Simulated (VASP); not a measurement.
# PbI2 (P-3m1) in VASP: a series of runs

PbI2 is run at these levels: PBE, r2SCAN, HSE06; tasks: single point.

All numbers are computed with VASP 6.6.1; they aren't measurements. Logs are shortened: lines on timing, memory, paths and dates and some standing lists are left out, and cuts for length are marked.

## Step 1: The cell of the first run

Symmetry: P-3m1, No. 164, trigonal system. The conventional cell has a = 4.566 Å, b = 4.566 Å, c = 7.041 Å, α = 90.00°, β = 90.00°, γ = 120.00°. Pb (site symmetry -3m) has 6 I at 3.24 Å within 4.3 Å. Within 4.3 Å of I (site symmetry 3m) lie 3 Pb at 3.24 Å and 3 I at 4.21 Å.

## Step 2: Single point, PBE

Input file INCAR:

```
PREC     = Accurate       # precision mode
ENCUT    = 500            # plane-wave cutoff, eV
EDIFF    = 1E-6           # SCF threshold, eV
ISMEAR   = 0              # smearing method
SIGMA    = 0.01           # smearing width, eV
LREAL    = F              # projectors in reciprocal space
LASPH    = T              # aspherical terms in the spheres
NELM     = 120            # most SCF steps
ALGO     = Normal         # electronic algorithm
ISIF     = 2              # what is computed and relaxed
LWAVE    = F              # write WAVECAR
LCHARG   = T              # write CHGCAR
GGA      = PE             # functional
LELF     = T              # ELF
LVHAR    = T            
NBANDS   = 21             # bands
GGA_COMPAT= F
```

Input file KPOINTS:

```
Automatic mesh
0
Gamma
  6 6 4
```

Input file POSCAR:

```
PbI2
1.0
    4.5657260700      0.0000000000      0.0000000000
   -2.2828630350      3.9540347633      0.0000000000
    0.0000000000      0.0000000000      7.0410821704
Pb I
1 2
Direct
    0.0000000000      0.0000000000      0.0000000000
    0.3333333333      0.6666666667      0.2667794085
    0.6666666667      0.3333333333      0.7332205915
```

Potentials or basis: VASP PAW PBE potentials, release 64 (Pb_d, I).

On the command line:

```
> cat potpaw_PBE.64/Pb_d/POTCAR potpaw_PBE.64/I/POTCAR > POTCAR
> mpirun -np 1 vasp_std > vasp.out
```

OUTCAR:

```text
PREC = Accurate
   ENCUT = 500
   EDIFF = 1E-6
   ISMEAR = 0
   LREAL = F
   LASPH = T
   NELM = 120
   ISIF = 2
   GGA = PE

 ion  position               nearest neighbor table
   1  0.000  0.000  0.000-   2 3.24   3 3.24   2 3.24   3 3.24   3 3.24   2 3.24
   2  0.333  0.667  0.267-   1 3.24   1 3.24   1 3.24
   3  0.667  0.333  0.733-   1 3.24   1 3.24   1 3.24

  LATTYP: Found a hexagonal cell.
 ALAT       =     4.5657260700
 C/A-ratio  =     1.5421604499

  Lattice vectors:

 A1 = (   4.5657260700,   0.0000000000,   0.0000000000)
 A2 = (  -2.2828630350,   3.9540347633,   0.0000000000)
 A3 = (   0.0000000000,   0.0000000000,   7.0410821704)

Analysis of symmetry for initial positions (statically):
=====================================================================
 Subroutine PRICEL returns:
 Original cell was already a primitive cell.

 Routine SETGRP: Setting up the symmetry group for a
 hexagonal supercell.

 Subroutine GETGRP returns: Found 12 space group operations
 (whereof 12 operations were pure point group operations)
 out of a pool of 24 trial point group operations.

The static configuration has the point symmetry D_3d.

Analysis of symmetry for dynamics (positions and initial velocities):
=====================================================================
 Subroutine PRICEL returns:
 Original cell was already a primitive cell.

 Routine SETGRP: Setting up the symmetry group for a
 hexagonal supercell.

 Subroutine GETGRP returns: Found 12 space group operations
 (whereof 12 operations were pure point group operations)
 out of a pool of 24 trial point group operations.

The dynamic configuration has the point symmetry D_3d.

 Subroutine INISYM returns: Found 12 space group operations
 (whereof 12 operations are pure point group operations),
 and found     1 'primitive' translations

----------------------------------------------------------------------------------------

                                     Primitive cell

  volume of cell :     127.1129

  direct lattice vectors                    reciprocal lattice vectors
     4.565726070  0.000000000  0.000000000     0.219023214  0.126453112  0.000000000
    -2.282863035  3.954034763  0.000000000     0.000000000  0.252906224  0.000000000
     0.000000000  0.000000000  7.041082170     0.000000000  0.000000000  0.142023623

  length of vectors
     4.565726070  4.565726070  7.041082170     0.252906224  0.252906224  0.142023623

  position of ions in fractional coordinates (direct lattice)
     0.000000000  0.000000000  0.000000000
     0.333333333  0.666666667  0.266779408
     0.666666667  0.333333333  0.733220592

  ion indices of the primitive-cell ions
   primitive index   ion index
                 1           1
                 2           2
                 3           3

----------------------------------------------------------------------------------------

 KPOINTS: Automatic mesh

Automatic generation of k-mesh.
 Grid dimensions read from file:
 generate k-points for:    6    6    4

 Generating k-lattice:

  Cartesian coordinates                     Fractional coordinates (reciprocal lattice)
     0.036503869  0.021075519  0.000000000     0.166666667  0.000000000  0.000000000
     0.000000000  0.042151037  0.000000000     0.000000000  0.166666667  0.000000000
     0.000000000  0.000000000  0.035505906     0.000000000  0.000000000  0.250000000

  Length of vectors
     0.042151037  0.042151037  0.035505906

  Shift w.r.t. Gamma in fractional coordinates (k-lattice)
     0.000000000  0.000000000  0.000000000

 Subroutine IBZKPT returns following result:
 ===========================================

 Found     24 irreducible k-points:

 Following reciprocal coordinates:
            Coordinates               Weight
  0.000000  0.000000  0.000000      1.000000
  0.166667 -0.000000  0.000000      6.000000
  0.333333 -0.000000  0.000000      6.000000
  0.500000  0.000000  0.000000      3.000000
  0.166667  0.166667  0.000000      6.000000
  0.333333  0.166667  0.000000     12.000000
[... 16 lines left out ...]
  0.333333  0.166667  0.500000     12.000000
  0.333333  0.333333  0.500000      2.000000
   k-points           NKPTS =     24   k-points in BZ     NKDIM =     24   number of bands    NBANDS=     21
   number of dos      NEDOS =    301   number of ions     NIONS =      3
   total plane-waves  NPLWV =  69984
   dimension x,y,z NGX =    36 NGY =   36 NGZ =   54
   dimension x,y,z NGXF=    72 NGYF=   72 NGZF=  108
   ions per type =               1   2
   NGX,Y,Z   is equivalent  to a cutoff of  13.11, 13.11, 12.75 a.u.
   NGXF,Y,Z  is equivalent  to a cutoff of  26.22, 26.22, 25.50 a.u.
 SYSTEM =  unknown system
   PREC   = accura    normal or accurate (medium, high low for compatibility)
   ISTART =      0    job   : 0-new  1-cont  2-samecut
   ICHARG =      2    charge: 1-file 2-atom 10-const
   ISPIN  =      1    spin polarized calculation?
   LNONCOLLINEAR =      F non collinear calculations
   LSORBIT =      F    spin-orbit coupling
   LASPH  =      T    aspherical Exc in radial PAW
   ENCUT  =  500.0 eV  36.75 Ry    6.06 a.u.   8.32  8.32 12.84*2*pi/ulx,y,z
   NELM   =    120;   NELMIN=  2; NELMDL= -5     # of ELM steps
   EDIFF  = 0.1E-05   stopping-criterion for ELM
   LREAL  =      F    real-space projection
   EDIFFG = 0.1E-04   stopping-criterion for IOM
   NSW    =      0    number of steps for IOM
   IBRION =     -1    ionic relax: 0-MD 1-quasi-New 2-CG
   NFREE  =      0    steps in history (QN), initial steepest desc. (CG)
   ISIF   =      2    stress and relaxation
   ISYM   =      2    0-nonsym 1-usesym 2-fastsym
   POTIM  = 0.5000    time-step for ionic-motion
   TEBEG  =    0.0;   TEEND  =   0.0 temperature during run
   PSTRESS=    0.0 pullay stress
   NELECT =      28.0000    total number of electrons
   NUPDOWN=      -1.0000    fix difference up-down
   EMIN   =  10.00;   EMAX   =-10.00  energy-range for DOS
   EFERMI =   0.00;   METHOD = LEGACY
   ISMEAR =     0;   SIGMA  =   0.01  broadening in eV -4-tet -1-fermi 0-gaus
   EFERMI_NEDOS =   21; number of points for ismear=-14 and -15
   IALGO  =     38    algorithm
   IMIX   =      4    mixing-type and parameters
     AMIX     =   0.40;   BMIX     =  1.00
     AMIX_MAG =   1.60;   BMIX_MAG =  1.00
  volume/ion in A,a.u.               =      42.37       285.93
  Fermi-wavevector in a.u.,A,eV,Ry     =   0.988699  1.868371 13.300055  0.977526
  Thomas-Fermi vector in A             =   2.120245
   LORBIT       =      0    0 simple, 1 ext, 2 COOP (PROOUT), +10 PAW based schemes
   GGA     = PE    functional components
   LHFCALC =     F    Hartree Fock is set to
   AEXX    =    0.0000 exact exchange contribution
   IVDW    =     0    specifies the selected vdW correction
   LEPSILON=     F    determine dielectric tensor
   LRPA    =     F    only Hartree local field effects (RPA)
 non-spin polarized calculation
 Gauss-broadening in eV      SIGMA  =   0.01
  energy-cutoff  :      500.00
  volume of cell :      127.11
 maximum number of plane-waves:      3248
 NGX is ok and might be reduce to    36

 number of electron      27.9999999 magnetization

 Free energy of the ion-electron system (eV)
  ---------------------------------------------------
  ext. energy  EPLUGINS =         0.00000000
  ---------------------------------------------------
  free energy    TOTEN  =        -8.57043059 eV

  energy without entropy =       -8.57043059  energy(sigma->0) =       -8.57043059

 E-fermi :   2.6041     XC(G=0):  -8.0753

 val. band max:        2.5572954411   @ k =   0.0000   0.0000   0.5000
 cond. band min:       4.7849617768   @ k =   0.0000   0.0000   0.5000
 fundamental gap:      2.2276663358
 Fermi energy:         2.6041438484

 k-point     1 :       0.0000    0.0000    0.0000
  band No.  band energies     occupation
      1     -13.5871      2.00000
      2     -13.5871      2.00000
      3     -13.5736      2.00000
      4     -13.5669      2.00000
      5     -13.5669      2.00000
      6      -9.5953      2.00000
[... 13 lines left out ...]
     20      10.3801      0.00000
     21      10.4617      0.00000

 k-point     2 :       0.1667   -0.0000    0.0000
  band No.  band energies     occupation
      1     -13.5958      2.00000
      2     -13.5837      2.00000
      3     -13.5714      2.00000
      4     -13.5684      2.00000
      5     -13.5657      2.00000
      6      -9.4751      2.00000
[... 13 lines left out ...]
     20       9.9397      0.00000
     21      10.5588      0.00000

 k-point     3 :       0.3333   -0.0000    0.0000
  band No.  band energies     occupation
      1     -13.6149      2.00000
      2     -13.5804      2.00000
      3     -13.5739      2.00000
      4     -13.5624      2.00000
      5     -13.5601      2.00000
      6      -9.1812      2.00000
[... 13 lines left out ...]
     20      10.8089      0.00000
     21      11.3549      0.00000

 k-point     4 :       0.5000    0.0000    0.0000
  band No.  band energies     occupation
      1     -13.6247      2.00000
      2     -13.5800      2.00000
      3     -13.5756      2.00000
      4     -13.5589      2.00000
      5     -13.5559      2.00000
      6      -8.9664      2.00000
[... 13 lines left out ...]
     20      11.5470      0.00000
     21      12.3174      0.00000

 k-point     5 :       0.1667    0.1667    0.0000
  band No.  band energies     occupation
      1     -13.6067      2.00000
      2     -13.5842      2.00000
      3     -13.5703      2.00000
      4     -13.5681      2.00000
      5     -13.5608      2.00000
      6      -9.2656      2.00000
[... 13 lines left out ...]
     20      10.5353      0.00000
     21      11.2169      0.00000
[... 382 lines left out ...]
     20      10.7233      0.00000
     21      11.4204      0.00000

 k-point    22 :       0.1667    0.1667    0.5000
  band No.  band energies     occupation
      1     -13.6069      2.00000
      2     -13.5843      2.00000
      3     -13.5703      2.00000
      4     -13.5681      2.00000
      5     -13.5607      2.00000
      6      -9.1340      2.00000
[... 13 lines left out ...]
     20      10.1928      0.00000
     21      10.4158      0.00000

 k-point    23 :       0.3333    0.1667    0.5000
  band No.  band energies     occupation
      1     -13.6168      2.00000
      2     -13.5872      2.00000
      3     -13.5717      2.00000
      4     -13.5622      2.00000
      5     -13.5576      2.00000
      6      -8.9082      2.00000
[... 13 lines left out ...]
     20      10.6737      0.00000
     21      10.8155      0.00000

 k-point    24 :       0.3333    0.3333    0.5000
  band No.  band energies     occupation
      1     -13.6038      2.00000
      2     -13.6038      2.00000
      3     -13.5644      2.00000
      4     -13.5644      2.00000
      5     -13.5609      2.00000
      6      -8.8040      2.00000
[... 13 lines left out ...]
     20      10.2747      0.00000
     21      10.6972      0.00000

------------------------ aborting loop because EDIFF is reached ----------------------------------------

  FORCE on cell =-STRESS in cart. coord.  units (eV):
  Direction    XX          YY          ZZ          XY          YZ          ZX
  --------------------------------------------------------------------------------------
  -------------------------------------------------------------------------------------
  Total        0.9965322      0.9965322      0.9617405     -0.0000000      0.0000000      0.0000000
  in kB       12.5606515     12.5606515     12.1221240     -0.0000000      0.0000000      0.0000000
  external PRESSURE =      12.4144757 kB  Pullay stress =       0.0000000 kB

 VOLUME and BASIS-vectors are now :
 -----------------------------------------------------------------------------
  energy-cutoff  :      500.00
  volume of cell :      127.11
      direct lattice vectors                 reciprocal lattice vectors
     4.565726070  0.000000000  0.000000000     0.219023214  0.126453112  0.000000000
    -2.282863035  3.954034763  0.000000000     0.000000000  0.252906224  0.000000000
     0.000000000  0.000000000  7.041082170     0.000000000  0.000000000  0.142023623

 POSITION                                       TOTAL-FORCE (eV/Angst)
 -----------------------------------------------------------------------------------
      0.00000      0.00000      0.00000         0.000000      0.000000     -0.000000
     -0.00000      2.63602      1.87842         0.000000     -0.000000      0.045983
      2.28286      1.31801      5.16267        -0.000000      0.000000     -0.045983
 -----------------------------------------------------------------------------------
    total drift:                               -0.000000      0.000000     -0.000000

  FREE ENERGIE OF THE ION-ELECTRON SYSTEM (eV)
  ---------------------------------------------------
  free  energy   TOTEN  =        -8.5704305860 eV

  energy  without entropy=       -8.5704305860  energy(sigma->0) =       -8.57043059
```

Wall time 2.3 min (1 thread of Oxide Virtual Turin-like, shared host); peak memory 0.23 GiB.

Results:

```
Free energy            : -8.5704 eV
Pressure               : 1.2 GPa
Largest force          : 0.046 eV/Å
Band gap on the k mesh : 2.23 eV
```

Forces on the atoms (eV/Å):
```
Pb   0.000  0.000  0.000
I    0.000  0.000  0.046
I    0.000  0.000 -0.046
```

Levels at points of the mesh, in eV from the valence-band top:
| k point | band 11 | band 12 | band 13 | band 14 | band 15 | band 16 | band 17 | band 18 |
| --- | --- | --- | --- | --- | --- | --- | --- | --- |
| (0.00, 0.00, 0.00) | -0.98 | -0.90 | -0.90 | -0.73 | 2.49 | 3.34 | 3.34 | 6.38 |
| (0.50, 0.00, 0.00) | -2.02 | -1.57 | -0.76 | -0.39 | 2.84 | 3.64 | 4.61 | 5.08 |
| (0.00, 0.00, 0.50) | -1.11 | -0.72 | -0.72 | 0.00 | 2.23 | 3.16 | 3.16 | 6.37 |
| (0.50, 0.00, 0.50) | -1.72 | -1.34 | -1.12 | -0.69 | 3.18 | 3.69 | 4.07 | 5.78 |

Caveat: spin-orbit coupling is left out, which moves the levels of the heavy elements; this functional lacks dispersion, which binds layers or chains, so the pressure and a relaxed spacing across them are unreliable.

[end of part 1 of 2]
